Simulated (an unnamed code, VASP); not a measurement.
**Two plane-wave programs on Al3B2W**

INCAR

```
ALGO = Normal
EDIFF = 1E-7
EDIFFG = -0.08
ENCUT = 500
GGA = PE
GGA_COMPAT = F
IBRION = 2
ISIF = 3
ISMEAR = 0
LASPH = T
LCHARG = F
LREAL = F
LWAVE = F
NELM = 120
NELMIN = 4
NSW = 36
PREC = Accurate
SIGMA = 0.2
```

File KPOINTS:

```
k-points
0
Gamma
  4 4 3
```

The input POSCAR:

```
Al3B2W
1.0
    4.1103331100      0.0000000000      0.0000000000
    0.0000000000      4.1103331100      0.0000000000
    0.0000000000      0.0000000000      5.7920936200
Al B W
3 2 1
Direct
    0.0000000000      0.5000000000      0.0000000000
    0.5000000000      0.0000000000      0.0000000000
    0.5000000000      0.5000000000      0.5000000000
    0.5000000000      0.5000000000      0.1698601900
    0.5000000000      0.5000000000      0.8301398100
    0.0000000000      0.0000000000      0.5000000000
```

Input for the unnamed code:

```yaml
crystal:
  lattice:
    - [4.11033311, 0.0, 0.0]
    - [0.0, 4.11033311, 0.0]
    - [0.0, 0.0, 5.79209362]
  atoms:
    - { symbol: Al, position: [0.0, 0.5, 0.0] }
    - { symbol: Al, position: [0.5, 0.0, 0.0] }
    - { symbol: Al, position: [0.5, 0.5, 0.5] }
    - { symbol: B, position: [0.5, 0.5, 0.16986019] }
    - { symbol: B, position: [0.5, 0.5, 0.83013981] }
    - { symbol: W, position: [0.0, 0.0, 0.5] }
basis:
  ecutwfc: 420
kpoints:
  mp_grid: { grid: [4, 4, 3] }
hamiltonian:
  xc: pbe
scf:
  occupations: { method: gaussian, width: 0.2 }
  lower_state_search: "off"
output:
  forces: true
  stress: true
  eigenvalues: true
relax:
  adjacent_minimum: "off"
  f_tol: 0.08
  max_steps: 16
  cell: { stress_tol: 0.8 }
```

Alike in both runs: task relaxation of cell and atoms; functional PBE; k mesh 4 × 4 × 3; occupations gaussian, width 0.2 eV; no spin polarisation.

|  | VASP | unnamed code |
| --- | --- | --- |
| version | VASP 6.6.1 | unnamed code |
| potentials or method | VASP PAW PBE potentials, release 64 (Al, B, W_sv) | scalar-relativistic, plane waves, PAW |
| plane-wave cutoff (eV) | 500 | 420 |
| valence electrons in the cell | 29 | 29 |

```csv
,VASP,unnamed code,unnamed code less VASP
"gap on the k mesh at the Fermi level, each at its own relaxed structure (eV)",none,none,-
relaxed volume (Å³/atom),14.30,14.34,+0.040
relaxed length of the cell vector where the two differ most in proportion (Å),3.892,3.899,+0.0068
```

A gap of «none» marks a metal or a gap that the smearing closes.

The k mesh is coarse, so the values compare programs but aren't converged. Neither program's run includes spin-orbit coupling.

How long it took:

- unnamed code: 11 s of wall time on 1 thread of an Arm Neoverse V2, started by `dft run input.yaml --threads 1 --pin off --max-ram 2560MiB --backend cpu --events-out ev --progress --plain --runs-dir out`.

Each run was timed once on a shared host, so it is rough. The unnamed code's time covers its whole relaxation, of 6 steps. The unnamed code was a development build. These times show the scale of the cost.
